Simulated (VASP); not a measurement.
Here is a VASP 6.6.1 calculation.

Contents of INCAR:

```
SYSTEM = TaC
PREC = Accurate
ENCUT = 700
EDIFF = 1E-6
ISMEAR = -1
SIGMA = 0.05
LREAL = .False.
LASPH = .True.
NELM = 120
ALGO = Normal
ISIF = 2
LWAVE = .False.
LCHARG = .False.
NBANDS = 16
GGA_COMPAT = .False.
```

KPOINTS

```
Automatic mesh
0
Gamma
  10 10 10
  0 0 0
```

File POSCAR:

```
TaC
1.0
    0.0000000000      2.2522533547      2.2522533547
    2.2522533547      0.0000000000      2.2522533547
    2.2522533547      2.2522533547      0.0000000000
Ta C
1 1
Direct
    0.0000000000      0.0000000000      0.0000000000
    0.5000000000      0.5000000000      0.5000000000
```

Potentials or basis: VASP PAW LDA potentials, release 64 (Ta_sv_GW, C).

Launch:

```bash
$ cat potpaw_LDA.64/Ta_sv_GW/POTCAR potpaw_LDA.64/C/POTCAR > POTCAR
$ mpirun -np 1 vasp_std > vasp.out
```

Task: Estimate the pressure.

Result: -18.6 GPa.

Task: Estimate the band gap on the k mesh.

Result: Zero (an odd number of electrons rules out a gap without spin polarisation).

Caveat: the cell stands under tension; spin-orbit coupling is left out, which moves the levels of the heavy elements.

The LDA single point behind this (2 atoms in its input) needed 22 s of wall time on one MPI rank of AMD EPYC 7R13 (Zen 3). The host was shared with other jobs, which can slow a run.
